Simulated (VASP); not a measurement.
# EuFe: single point with PBEsol

The system is EuFe.

```
Eu Fe
1.0
     3.41993    0.00000    0.00000
     0.00000    3.41993    0.00000
     0.00000    0.00000    3.41993
Eu Fe
1 1
Cartesian
  0.0000 0.0000 0.0000
  1.7100 1.7100 1.7100
```

This cell differs from its parent crystal: volume scaled by 1.020.

- Program: VASP 6.6.1
- Task: single point
- Functional: PBEsol
- Potentials or basis: VASP PAW PBE potentials, release 64 (Eu, Fe)
- Cutoff: 520 eV
- k mesh: 8 × 8 × 8
- Occupations: gaussian, width 0.05 eV
- Spin: collinear spin, ferrimagnetic start
- Starting moments: [7.34, -2.66] μB
- Dipole correction: no
- Further INCAR settings: ALGO = Normal; EDIFF = 1e-06; NBANDS = 24

| Item | Value |
| --- | --- |
| Pressure | -1.1 GPa |
| Net moment | 4.73 μB per cell |
| Site moments | Eu +6.58; Fe -2.42 μB |
| Valence electrons inside the program's atomic spheres | Eu 14.81; Fe 6.98 |

Levels at points of the mesh, in eV from the Fermi level:
Spin up:
| k point | band 11 | band 12 | band 13 | band 14 | band 15 | band 16 | band 17 | band 18 | band 19 | band 20 |
| --- | --- | --- | --- | --- | --- | --- | --- | --- | --- | --- |
| (0.00, 0.00, 0.00) | -0.65 | -0.65 | -0.65 | -0.57 | 0.13 | 0.13 | 0.13 | 2.44 | 2.44 | 6.68 |
| (0.50, 0.00, 0.00) | -0.77 | -0.51 | -0.51 | 0.15 | 0.44 | 0.44 | 0.56 | 0.69 | 1.34 | 2.48 |
| (0.50, 0.50, 0.00) | -0.69 | -0.64 | -0.64 | -0.50 | -0.49 | 0.94 | 1.09 | 2.22 | 2.22 | 2.91 |
| (0.50, 0.50, 0.50) | -0.67 | -0.53 | -0.53 | -0.53 | -0.18 | -0.18 | -0.18 | 0.97 | 0.97 | 4.44 |
Spin down:
```
           k point  band 8  band 9  band 10  band 11  band 12  band 13
(0.00, 0.00, 0.00)   -1.89   -1.89    -1.89     2.26     2.26     3.83
(0.50, 0.00, 0.00)   -1.93   -1.85    -1.81    -0.40     1.85     3.33
(0.50, 0.50, 0.00)   -2.34   -1.61    -0.82     2.22     2.22     2.95
(0.50, 0.50, 0.50)   -1.59   -1.59    -0.88    -0.88    -0.88     2.08
```

Run time: 3.7 min on 1 thread of Oxide Virtual Turin-like Processor, on a shared host, peak memory 0.19 GiB.

Caveat: the PAW data sets were made with another functional, which shifts forces and pressure a little; spin-orbit coupling is left out, which moves the levels of the heavy elements; without U or exact exchange the f levels are misplaced, which can close gaps and shift moments and volumes. The state reached can hang on the start; a lower one may exist.
